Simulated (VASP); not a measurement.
# PaBr3 (Pm-3m) in VASP: notebook

Runs on PaBr3. Level: PBE. Tasks: single point.

Everything below comes from runs of VASP 6.6.1. Logs are shortened: lines on timing, memory, paths and dates and some standing lists are left out, and cuts for length are marked.

### Step 1. The cell of the first run

It takes space group Pm-3m (No. 221, cubic). Conventional cell: a = 6.051 Å, b = 6.051 Å, c = 6.051 Å, α = 90.00°, β = 90.00°, γ = 90.00°. Within 4.0 Å of Pa (site symmetry m-3m) lie 6 Br at 3.03 Å. Br (site symmetry 4/mmm) has 2 Pa at 3.03 Å within 4.0 Å.

### Step 2. Single point, PBE, collinear spin (55.38 Å³/atom)

The input, INCAR:

```
PREC = Accurate ; ENCUT = 520
EDIFF = 1E-6 ; ISMEAR = 0
SIGMA = 0.05 ; LREAL = F
LASPH = T ; NELM = 150
ALGO = Fast ; ISIF = 2
LWAVE = F ; LCHARG = F
ISPIN = 2 ; MAGMOM = 1.98 0 0 0
LORBIT = 11 ; LMAXMIX = 6
GGA = PE ; NBANDS = 29
```

The input, KPOINTS:

```
regular mesh
0
Gamma
  4 4 4
```

The input, POSCAR:

```
PaBr3
1.0
    6.0507911299      0.0000000000      0.0000000000
    0.0000000000      6.0507911299      0.0000000000
    0.0000000000      0.0000000000      6.0507911299
Pa Br
1 3
Direct
    0.0000000000      0.0000000000      0.0000000000
    0.5000000000      0.0000000000      0.0000000000
    0.0000000000      0.0000000000      0.5000000000
    0.0000000000      0.5000000000      0.0000000000
```

Potentials or basis: VASP PAW PBE potentials, release 64 (Pa, Br).

Command:

```sh
> cat potpaw_PBE.64/Pa/POTCAR potpaw_PBE.64/Br/POTCAR > POTCAR
> mpirun -np 1 vasp_std > vasp.out
```

OUTCAR:

```text
PREC = Accurate
   ENCUT = 520
   EDIFF = 1E-6
   ISMEAR = 0
   LREAL = F
   LASPH = T
   NELM = 150
   ISIF = 2
   ISPIN = 2
   LORBIT = 11
   GGA = PE

 ion  position               nearest neighbor table
   1  0.000  0.000  0.000-   2 3.03   3 3.03   4 3.03   3 3.03   4 3.03   2 3.03
   2  0.500  0.000  0.000-   1 3.03   1 3.03
   3  0.000  0.000  0.500-   1 3.03   1 3.03
   4  0.000  0.500  0.000-   1 3.03   1 3.03

  LATTYP: Found a simple cubic cell.
 ALAT       =     6.0507911299

  Lattice vectors:

 A1 = (   6.0507911299,   0.0000000000,   0.0000000000)
 A2 = (   0.0000000000,   6.0507911299,   0.0000000000)
 A3 = (   0.0000000000,   0.0000000000,   6.0507911299)

Analysis of symmetry for initial positions (statically):
=====================================================================
 Subroutine PRICEL returns:
 Original cell was already a primitive cell.

 Routine SETGRP: Setting up the symmetry group for a
 simple cubic supercell.

 Subroutine GETGRP returns: Found 48 space group operations
 (whereof 48 operations were pure point group operations)
 out of a pool of 48 trial point group operations.

The static configuration has the point symmetry O_h .

Analysis of symmetry for dynamics (positions and initial velocities):
=====================================================================
 Subroutine PRICEL returns:
 Original cell was already a primitive cell.

 Routine SETGRP: Setting up the symmetry group for a
 simple cubic supercell.

 Subroutine GETGRP returns: Found 48 space group operations
 (whereof 48 operations were pure point group operations)
 out of a pool of 48 trial point group operations.

The dynamic configuration has the point symmetry O_h .

Analysis of structural, dynamic, and magnetic symmetry:
=====================================================================
 Subroutine PRICEL returns:
 Original cell was already a primitive cell.

 Routine SETGRP: Setting up the symmetry group for a
 simple cubic supercell.

 Subroutine GETGRP returns: Found 48 space group operations
 (whereof 48 operations were pure point group operations)
 out of a pool of 48 trial point group operations.

The overall configuration has the point symmetry O_h .

 Subroutine INISYM returns: Found 48 space group operations
 (whereof 48 operations are pure point group operations),
 and found     1 'primitive' translations

----------------------------------------------------------------------------------------

                                     Primitive cell

  volume of cell :     221.5320

  direct lattice vectors                    reciprocal lattice vectors
     6.050791130  0.000000000  0.000000000     0.165267645  0.000000000  0.000000000
     0.000000000  6.050791130  0.000000000     0.000000000  0.165267645  0.000000000
     0.000000000  0.000000000  6.050791130     0.000000000  0.000000000  0.165267645

  length of vectors
     6.050791130  6.050791130  6.050791130     0.165267645  0.165267645  0.165267645

  position of ions in fractional coordinates (direct lattice)
     0.000000000  0.000000000  0.000000000
     0.500000000  0.000000000  0.000000000
     0.000000000  0.000000000  0.500000000
     0.000000000  0.500000000  0.000000000

  ion indices of the primitive-cell ions
   primitive index   ion index
                 1           1
                 2           2
                 3           3
                 4           4

----------------------------------------------------------------------------------------

 KPOINTS: regular mesh

Automatic generation of k-mesh.
 Grid dimensions read from file:
 generate k-points for:    4    4    4

 Generating k-lattice:

  Cartesian coordinates                     Fractional coordinates (reciprocal lattice)
     0.041316911  0.000000000  0.000000000     0.250000000  0.000000000  0.000000000
     0.000000000  0.041316911  0.000000000     0.000000000  0.250000000  0.000000000
     0.000000000  0.000000000  0.041316911     0.000000000  0.000000000  0.250000000

  Length of vectors
     0.041316911  0.041316911  0.041316911

  Shift w.r.t. Gamma in fractional coordinates (k-lattice)
     0.000000000  0.000000000  0.000000000

 Subroutine IBZKPT returns following result:
 ===========================================

 Found     10 irreducible k-points:

 Following reciprocal coordinates:
            Coordinates               Weight
  0.000000  0.000000  0.000000      1.000000
  0.250000  0.000000  0.000000      6.000000
  0.500000  0.000000  0.000000      3.000000
  0.250000  0.250000  0.000000     12.000000
  0.500000  0.250000  0.000000     12.000000
  0.500000  0.500000  0.000000      3.000000
  0.250000  0.250000  0.250000      8.000000
  0.500000  0.250000  0.250000     12.000000
  0.500000  0.500000  0.250000      6.000000
  0.500000  0.500000  0.500000      1.000000
   k-points           NKPTS =     10   k-points in BZ     NKDIM =     10   number of bands    NBANDS=     29
   number of dos      NEDOS =    301   number of ions     NIONS =      4
   total plane-waves  NPLWV = 110592
   dimension x,y,z NGX =    48 NGY =   48 NGZ =   48
   dimension x,y,z NGXF=    96 NGYF=   96 NGZF=   96
   ions per type =               1   3
   NGX,Y,Z   is equivalent  to a cutoff of  13.19, 13.19, 13.19 a.u.
   NGXF,Y,Z  is equivalent  to a cutoff of  26.38, 26.38, 26.38 a.u.
 SYSTEM =  unknown system
   PREC   = accura    normal or accurate (medium, high low for compatibility)
   ISTART =      0    job   : 0-new  1-cont  2-samecut
   ICHARG =      2    charge: 1-file 2-atom 10-const
   ISPIN  =      2    spin polarized calculation?
   LNONCOLLINEAR =      F non collinear calculations
   LSORBIT =      F    spin-orbit coupling
   LASPH  =      T    aspherical Exc in radial PAW
   ENCUT  =  520.0 eV  38.22 Ry    6.18 a.u.  11.25 11.25 11.25*2*pi/ulx,y,z
   NELM   =    150;   NELMIN=  2; NELMDL= -5     # of ELM steps
   EDIFF  = 0.1E-05   stopping-criterion for ELM
   LREAL  =      F    real-space projection
   EDIFFG = 0.1E-04   stopping-criterion for IOM
   NSW    =      0    number of steps for IOM
   IBRION =     -1    ionic relax: 0-MD 1-quasi-New 2-CG
   NFREE  =      0    steps in history (QN), initial steepest desc. (CG)
   ISIF   =      2    stress and relaxation
   ISYM   =      2    0-nonsym 1-usesym 2-fastsym
   POTIM  = 0.5000    time-step for ionic-motion
   TEBEG  =    0.0;   TEEND  =   0.0 temperature during run
   PSTRESS=    0.0 pullay stress
   NELECT =      34.0000    total number of electrons
   NUPDOWN=      -1.0000    fix difference up-down
   EMIN   =  10.00;   EMAX   =-10.00  energy-range for DOS
   EFERMI =   0.00;   METHOD = LEGACY
   ISMEAR =     0;   SIGMA  =   0.05  broadening in eV -4-tet -1-fermi 0-gaus
   EFERMI_NEDOS =   21; number of points for ismear=-14 and -15
   IALGO  =     68    algorithm
   IMIX   =      4    mixing-type and parameters
     AMIX     =   0.40;   BMIX     =  1.00
     AMIX_MAG =   1.60;   BMIX_MAG =  1.00
  volume/ion in A,a.u.               =      55.38       373.74
  Fermi-wavevector in a.u.,A,eV,Ry     =   0.876508  1.656359 10.452886  0.768265
  Thomas-Fermi vector in A             =   1.996327
   LORBIT       =     11    0 simple, 1 ext, 2 COOP (PROOUT), +10 PAW based schemes
   GGA     = PE    functional components
   LHFCALC =     F    Hartree Fock is set to
   AEXX    =    0.0000 exact exchange contribution
   IVDW    =     0    specifies the selected vdW correction
   LEPSILON=     F    determine dielectric tensor
   LRPA    =     F    only Hartree local field effects (RPA)
 spin polarized calculation
 RMM-DIIS sequential band-by-band and
 Gauss-broadening in eV      SIGMA  =   0.05
  energy-cutoff  :      520.00
  volume of cell :      221.53
 maximum number of plane-waves:      6031
 NGX is ok and might be reduce to    48
   NGX = 23   NGY = 23   NGZ = 23

 number of electron      33.9999994 magnetization       1.9999999

 Free energy of the ion-electron system (eV)
  ---------------------------------------------------
  ext. energy  EPLUGINS =         0.00000000
  ---------------------------------------------------
  free energy    TOTEN  =       -18.84919987 eV

  energy without entropy =      -18.83389139  energy(sigma->0) =      -18.84154563

 E-fermi :   1.3237     XC(G=0):  -6.1464

 val. band max:        1.3101092788   @ k =   0.5000   0.2500   0.2500
 cond. band min:       1.3248190383   @ k =   0.2500   0.0000   0.0000
 fundamental gap:      0.0147097595
 Fermi energy:         1.3237412780

 spin component 1

 k-point     1 :       0.0000    0.0000    0.0000
  band No.  band energies     occupation
      1     -41.7512      1.00000
      2     -18.5010      1.00000
      3     -18.5010      1.00000
      4     -18.5009      1.00000
      5     -15.0681      1.00000
      6     -14.9213      1.00000
[... 287 lines left out ...]
      6     -14.5962      1.00000
[... 21 lines left out ...]
     28       5.5649      0.00000
     29       5.5649      0.00000
 Fermi energy:         1.3237412780

 spin component 2

 k-point     1 :       0.0000    0.0000    0.0000
  band No.  band energies     occupation
      1     -40.6833      1.00000
      2     -17.7248      1.00000
      3     -17.7248      1.00000
      4     -17.7248      1.00000
      5     -15.0797      1.00000
      6     -14.9395      1.00000
[... 309 lines left out ...]
     28       5.7572      0.00000
     29       5.7572      0.00000

------------------------ aborting loop because EDIFF is reached ----------------------------------------

  FORCE on cell =-STRESS in cart. coord.  units (eV):
  Direction    XX          YY          ZZ          XY          YZ          ZX
  --------------------------------------------------------------------------------------
  -------------------------------------------------------------------------------------
  Total       -3.3381705     -3.3381705     -3.3381705      0.0000000     -0.0000000      0.0000000
  in kB      -24.1425210    -24.1425210    -24.1425210      0.0000000     -0.0000000      0.0000000
  external PRESSURE =     -24.1425210 kB  Pullay stress =       0.0000000 kB

 VOLUME and BASIS-vectors are now :
 -----------------------------------------------------------------------------
  energy-cutoff  :      520.00
  volume of cell :      221.53
      direct lattice vectors                 reciprocal lattice vectors
     6.050791130  0.000000000  0.000000000     0.165267645  0.000000000  0.000000000
     0.000000000  6.050791130  0.000000000     0.000000000  0.165267645  0.000000000
     0.000000000  0.000000000  6.050791130     0.000000000  0.000000000  0.165267645

 POSITION                                       TOTAL-FORCE (eV/Angst)
 -----------------------------------------------------------------------------------
      0.00000      0.00000      0.00000         0.000000      0.000000      0.000000
      3.02540      0.00000      0.00000         0.000000      0.000000      0.000000
      0.00000      0.00000      3.02540         0.000000      0.000000      0.000000
      0.00000      3.02540      0.00000         0.000000      0.000000      0.000000
 -----------------------------------------------------------------------------------
    total drift:                                0.000000      0.000000      0.000000

  FREE ENERGIE OF THE ION-ELECTRON SYSTEM (eV)
  ---------------------------------------------------
  free  energy   TOTEN  =       -18.8491998739 eV

  energy  without entropy=      -18.8338913906  energy(sigma->0) =      -18.84154563

 total charge

# of ion       s       p       d       f       tot
--------------------------------------------------
    1        2.075   5.779   0.505   1.980  10.338
    2        1.602   3.267   0.007   0.000   4.876
    3        1.602   3.267   0.007   0.000   4.876
    4        1.602   3.267   0.007   0.000   4.876
--------------------------------------------------
tot          6.880  15.580   0.526   1.980  24.966

 magnetization (x)

# of ion       s       p       d       f       tot
--------------------------------------------------
    1        0.015   0.023   0.069   1.799   1.906
    2       -0.002  -0.025   0.004   0.000  -0.023
    3       -0.002  -0.025   0.004   0.000  -0.023
    4       -0.002  -0.025   0.004   0.000  -0.023
--------------------------------------------------
tot          0.010  -0.051   0.081   1.799   1.838
```

It took 4.1 min on 1 thread of Intel Xeon Platinum 8488C (Sapphire Rapids), shared host; peak memory 0.46 GiB.

Results:

```yaml
Free_energy: -18.8492 eV
Pressure: -2.4 GPa
Band_gap_on_the_k_mesh: zero (filled and empty bands overlap)
Net_moment: 2.00 μB per cell
Site_moments: Pa +1.91; Br -0.02 μB
Valence_electrons_inside_the_program's_atomic_spheres: Pa 10.34; Br 4.88
```

Caveat: spin-orbit coupling is left out, which moves the levels of the heavy elements.

### Step 3. Single point, PBE, collinear spin (47.73 Å³/atom)

This run uses another cell than the first one, of 47.73 Å³/atom.

The input, INCAR:

```
SYSTEM = PaBr3
PREC = Accurate ; ENCUT = 520
EDIFF = 1E-6 ; ISMEAR = 0
SIGMA = 0.05 ; LREAL = .False.
LASPH = .True. ; NELM = 150
ALGO = Fast ; ISIF = 2
LWAVE = .False. ; LCHARG = .False.
ISPIN = 2 ; MAGMOM = 1.8 0 0 0
LORBIT = 11 ; LMAXMIX = 6
GGA = PE ; NBANDS = 29
```

The input, KPOINTS:

```
Automatic mesh
0
Gamma
  4 4 4
  0 0 0
```

The input, POSCAR:

```
PaBr3
1.0
    5.7580571305      0.0000000000      0.0000000000
    0.0000000000      5.7580571305      0.0000000000
    0.0000000000      0.0000000000      5.7580571305
Pa Br
1 3
Direct
    0.0000000000      0.0000000000      0.0000000000
    0.5000000000      0.0000000000      0.0000000000
    0.0000000000      0.0000000000      0.5000000000
    0.0000000000      0.5000000000      0.0000000000
```

Potentials or basis: VASP PAW PBE potentials, release 64 (Pa, Br).

Command:

```sh
> cat potpaw_PBE.64/Pa/POTCAR potpaw_PBE.64/Br/POTCAR > POTCAR
> mpirun -np 1 vasp_std > vasp.out
```

Run time: 3.7 min. Hardware: 1 thread of Intel Xeon Platinum 8488C (Sapphire Rapids), shared host; peak memory 0.46 GiB.

It converged, with:

```
Free energy                                           : -19.1059 eV
Pressure                                              : 0.1 GPa
Band gap on the k mesh                                : zero (filled and empty bands overlap)
Net moment                                            : 2.00 μB per cell
Site moments                                          : Pa +1.78; Br -0.03 μB
Valence electrons inside the program's atomic spheres : Pa 10.50; Br 4.90
```

Levels at points of the mesh, in eV from the Fermi level:
Spin up:
```csv
k point,band 14,band 15,band 16,band 17,band 18,band 19,band 20,band 21,band 22,band 23
"(0.00, 0.00, 0.00)",-4.25,-4.25,-4.25,-0.10,-0.10,-0.10,0.30,0.30,0.30,0.59
"(0.50, 0.00, 0.00)",-4.33,-4.28,-4.28,-0.06,0.02,0.02,0.30,0.57,0.60,0.92
"(0.50, 0.50, 0.00)",-4.45,-4.45,-3.60,-0.11,-0.02,-0.02,0.52,0.52,0.54,0.59
"(0.50, 0.50, 0.50)",-3.60,-3.60,-3.60,-0.13,-0.13,-0.13,0.25,0.25,0.25,0.49
```
Spin down:
| k point | band 13 | band 14 | band 15 | band 16 | band 17 | band 18 | band 19 | band 20 |
| --- | --- | --- | --- | --- | --- | --- | --- | --- |
| (0.00, 0.00, 0.00) | -4.26 | -4.22 | -4.22 | -4.22 | 0.48 | 0.48 | 0.48 | 1.17 |
| (0.50, 0.00, 0.00) | -4.57 | -4.30 | -4.24 | -4.24 | 0.53 | 1.14 | 1.21 | 1.21 |
| (0.50, 0.50, 0.00) | -4.57 | -4.43 | -4.43 | -3.63 | 0.97 | 0.97 | 1.11 | 1.19 |
| (0.50, 0.50, 0.50) | -5.32 | -3.62 | -3.62 | -3.62 | 0.86 | 0.86 | 0.86 | 1.03 |

Caveat: spin-orbit coupling is left out, which moves the levels of the heavy elements.

The gap in the log of VASP goes by the Fermi energy; the results here count the filled bands.